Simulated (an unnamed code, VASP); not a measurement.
**TiSi12N16 in VASP and in the unnamed code**

```
Si N Ti
1.0
     7.66339    0.00000    0.00000
    -3.83169    6.63669    0.00000
     0.00000    0.00000    5.85228
Si N Ti
12 16 1
Direct
  0.22617 0.81840 0.37700
  0.40097 0.22253 0.12814
  0.82084 0.59619 0.12813
  0.17874 0.40565 0.37700
  0.59150 0.77097 0.37700
  0.77462 0.17632 0.12814
  0.22300 0.82037 0.87051
  0.40612 0.22572 0.62166
  0.81886 0.59103 0.62165
  0.17678 0.40052 0.87052
  0.59665 0.77415 0.87051
  0.77144 0.17828 0.62166
  0.33214 0.66501 0.37130
  0.66547 0.33167 0.12695
  0.96377 0.66621 0.37552
  0.27925 0.95752 0.12516
  0.67754 0.71789 0.12516
  0.33095 0.29545 0.37552
  0.03962 0.31961 0.12516
  0.70173 0.03338 0.37552
  0.33214 0.66501 0.87170
  0.66547 0.33167 0.62734
  0.95799 0.67706 0.87348
  0.29592 0.96331 0.62313
  0.66664 0.70121 0.62313
  0.32006 0.27879 0.87349
  0.03384 0.33050 0.62314
  0.71835 0.03916 0.87349
  0.99880 0.99834 0.99932
```

Alike in both runs: functional PBE; k mesh 1 × 1 × 1; occupations fermi-dirac, width 0.01 eV; no spin polarisation.

The unnamed code relaxed the structure, and its values are those at the end. VASP's run is a single point on that final structure, the one shown.

|  | VASP | unnamed code |
| --- | --- | --- |
| version | VASP 6.6.1 | unnamed code |
| potentials or method | VASP PAW PBE potentials, release 64 (Si, N, Ti_sv), cutoff 520 eV | plane-wave PAW DFT |
| valence electrons in the cell | 140 | 140 |

The unnamed code gave:

```
rms of the force components (eV/Å) : 0.002
```

Problem. Which values does VASP return?

Solution. rms of the force components (eV/Å): 0.004.

Time and hardware:

|  | VASP | unnamed code |
| --- | --- | --- |
| wall time | not given | 4.1 s |
| run on | 1 core | 8 threads |
| processor | Intel Xeon Platinum 8375C (Ice Lake) | AMD EPYC 7R43 (Zen 3) |
| launch command | `mpirun -np 1 vasp_gam > vasp.out` | `dft run input.yaml --threads 8 --pin off --max-ram 18841MiB --backend cpu --events-out ev --progress --plain --runs-dir out` |

Each time is that of a single run on a shared host, so it is rough. The unnamed code's time covers its whole relaxation, of 7 steps. The unnamed code was a development build.
